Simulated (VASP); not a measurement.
## HfC (WC type): single point with PBE

The system is HfC (WC type).

```xyz
2
Lattice="3.1609 0.0000 0.0000 -1.5805 2.7374 0.0000 0.0000 0.0000 2.8703" Properties=species:S:1:pos:R:3 pbc="T T T"
Hf    0.0000    0.0000    0.0000
C     0.0000    1.8250    1.4351
```

```json
{"Program": "VASP 6.6.1", "Task": "single point", "Functional": "PBE", "Potentials or basis": "VASP PAW PBE potentials, release 64 (Hf_pv, C)", "Cutoff": "520 eV", "k mesh": "14 × 14 × 13", "Occupations": "fermi-dirac, width 0.08 eV", "Spin": "no spin polarisation", "Dipole correction": "no", "Further INCAR settings": "ALGO = Normal; EDIFF = 1e-06; NBANDS = 14"}
```

| Quantity | Value |
| --- | --- |
| Pressure | 13.0 GPa |
| Band gap on the k mesh | zero (bands 7 and 8 overlap by 0.01 eV) |

Stress tensor (GPa, compression positive):
```
13.19  0.00  0.00
 0.00 13.19  0.00
 0.00  0.00 12.55
```

Levels at points of the mesh, in eV from the Fermi level:
```csv
k point,band 3,band 4,band 5,band 6,band 7,band 8,band 9,band 10,band 11,band 12
"(0.00, 0.00, 0.00)",-29.07,-12.15,-1.60,-1.60,-1.24,1.75,5.42,6.68,6.68,7.17
"(0.50, 0.00, 0.00)",-28.98,-9.43,-4.93,-0.87,-0.60,0.43,5.85,6.32,6.83,8.60
```

It took 28 s on 1 thread of Intel(R) Xeon(R) Platinum 8488C (Sapphire Rapids), on a shared host, peak memory 0.18 GiB.

Caveat: the cell stands under pressure; spin-orbit coupling is left out, which moves the levels of the heavy elements.
